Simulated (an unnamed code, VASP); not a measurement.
Two plane-wave programs on SbC2

The input INCAR:

```
  ALGO = Normal
  EDIFF = 1E-6
  EDIFFG = -0.04
  ENCUT = 600
  GGA = PE
  IBRION = 2
  ISIF = 3
  ISMEAR = 0
  LASPH = True
  LCHARG = False
  LREAL = False
  LWAVE = False
  NELM = 80
  NSW = 90
  PREC = Accurate
  SIGMA = 0.1
```

The input KPOINTS:

```
k-points
0
Gamma
  4 4 8
```

Contents of POSCAR:

```
SbC2
1.0
    5.7525315400      0.0000000000      0.0000000000
    0.0000000000      5.7525315400      0.0000000000
    0.0000000000      0.0000000000      2.1093641200
Sb C
2 4
Direct
    0.0000000000      0.0000000000      0.0000000000
    0.5000000000      0.5000000000      0.0000000000
    0.1767953900      0.3232046100      0.0000000000
    0.3232046100      0.8232046100      0.0000000000
    0.8232046100      0.6767953900      0.0000000000
    0.6767953900      0.1767953900      0.0000000000
```

Input for the unnamed code:

```yaml
crystal:
  lattice:
    - [5.75253154, 0.0, 0.0]
    - [0.0, 5.75253154, 0.0]
    - [0.0, 0.0, 2.10936412]
  atoms:
    - { symbol: Sb, position: [0.0, 0.0, 0.0] }
    - { symbol: Sb, position: [0.5, 0.5, 0.0] }
    - { symbol: C, position: [0.17679539, 0.32320461, 0.0] }
    - { symbol: C, position: [0.32320461, 0.82320461, 0.0] }
    - { symbol: C, position: [0.82320461, 0.67679539, 0.0] }
    - { symbol: C, position: [0.67679539, 0.17679539, 0.0] }
basis:
  ecutwfc: 420
kpoints:
  mp_grid: { grid: [4, 4, 8] }
hamiltonian:
  xc: pbe
scf:
  occupations: { method: gaussian, width: 0.1 }
  lower_state_search: "off"
output:
  forces: true
  stress: true
  eigenvalues: true
relax:
  adjacent_minimum: "off"
  f_tol: 0.04
  max_steps: 70
  cell: { stress_tol: 0.4 }
```

Alike in both runs: task relaxation of cell and atoms; functional PBE; k mesh 4 × 4 × 8; occupations gaussian, width 0.1 eV; no spin polarisation.

|  | VASP | unnamed code |
| --- | --- | --- |
| version | VASP 6.6.1 | unnamed code |
| potentials or method | VASP PAW PBE potentials, release 64 (Sb, C) | scalar-relativistic, plane waves, PAW |
| plane-wave cutoff (eV) | 600 | 420 |
| valence electrons in the cell | 26 | 46 |

```tsv
	VASP	unnamed code	unnamed code less VASP
gap on the k mesh at the Fermi level, each at its own relaxed structure (eV)	none	none	-
relaxed volume (Å³/atom)	14.86	15.28	+0.426
relaxed length of the cell vector where the two differ most in proportion (Å)	3.125	3.213	+0.0878
```

A gap of «none» marks a metal or a gap that the smearing closes. VASP's potentials hold 26 valence electrons a cell and the unnamed code's 46, so a difference there can come from the potentials and not from the codes.

The k mesh is coarse, so the values compare programs but aren't converged. Spin-orbit coupling is off throughout. Noted on VASP's run: the volume moved by over 15 %.

Cost of the runs:

- unnamed code: 60 s of wall time on 1 thread of an Intel Xeon 6975P-C (Granite Rapids), started by `dft run input.yaml --threads 1 --pin off --max-ram 2560MiB --backend cpu --events-out ev --progress --plain --runs-dir out`.

Each time is that of a single run on a shared host, so it is rough. The unnamed code's time covers its whole relaxation, of 23 steps. The unnamed code was a development build.
